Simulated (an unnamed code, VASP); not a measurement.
**KBr in VASP and in the unnamed code**

The input INCAR:

```
SYSTEM = KBr
PREC = Accurate
ENCUT = 520
EDIFF = 1E-7
ISMEAR = 0
SIGMA = 0.05
LREAL = .FALSE.
LASPH = .TRUE.
NELM = 60
ALGO = Normal
ISIF = 2
LWAVE = .FALSE.
LCHARG = .FALSE.
GGA = CA
NBANDS = 24
```

File KPOINTS:

```
Automatic mesh
0
G
  6 6 4
  0 0 0
```

POSCAR

```
KBr
1.0
    3.7342618780      0.0000000000      0.0000000000
    0.0000000000      3.7342618780      0.0000000000
    0.0000000000      0.0000000000      7.4685237561
K Br
2 2
Direct
    0.0000000000      0.0000000000      0.0000000000
    0.0000000000      0.0000000000      0.5000000000
    0.3545696532      0.5000000000      0.2500000000
    0.6454303468      0.5000000000      0.7500000000
```

Input for the unnamed code:

```yaml
crystal:
  lattice:
    - [3.734261878, 0.0, 0.0]
    - [0.0, 3.734261878, 0.0]
    - [0.0, 0.0, 7.4685237561]
  atoms:
    - { symbol: K, position: [0.0, 0.0, 0.0] }
    - { symbol: K, position: [0.0, 0.0, 0.5] }
    - { symbol: Br, position: [0.3545696532, 0.5, 0.25] }
    - { symbol: Br, position: [0.6454303468, 0.5, 0.75] }
basis:
  ecutwfc: 420
kpoints:
  mp_grid: { grid: [6, 6, 4] }
hamiltonian:
  xc: lda
scf:
  occupations: { method: gaussian, width: 0.05 }
output:
  forces: true
  stress: true
  eigenvalues: true
```

Change from the starting cell: mode 4 frozen in at -0.557 Å, equal normal strain along x, y and z -0.0250.

Alike in both runs: task single point; functional LDA; k mesh 6 × 6 × 4; occupations gaussian, width 0.05 eV; no spin polarisation.

```csv
,VASP,unnamed code
version,VASP 6.6.1,unnamed code
potentials or method,"VASP PAW LDA potentials, release 64 (K_sv, Br)","scalar-relativistic, plane waves, PAW"
plane-wave cutoff (eV),520,420
valence electrons in the cell,32,32
```

```csv
,VASP,unnamed code,unnamed code less VASP
gap on the k mesh at the Fermi level (eV),4.28,4.27,-0.009
least direct gap on the mesh (eV),4.46,4.45,-0.010
pressure (GPa),5.6,5.3,-0.22
"traceless stress, the component that is largest in VASP (GPa)",-1.73,-1.66,+0.070
rms of the force components (eV/Å),0.369,0.359,-0.0100
```

LDA's correlation is that of Perdew and Zunger in VASP and of Perdew and Wang (1992) in the unnamed code. Atom by atom the forces differ by 0.010 eV/Å (rms over components).

Run times:

- unnamed code: 5.1 s of wall time on 1 thread of an Arm Neoverse V1, started by `dft run input.yaml --threads 1 --pin off --max-ram 2048MiB --backend cpu --events-out ev --progress --plain --runs-dir out`.

Each time is that of a single run on a shared host, so it is rough. A time includes anything else that the run computed. The unnamed code was a development build. These times show the scale of the cost.
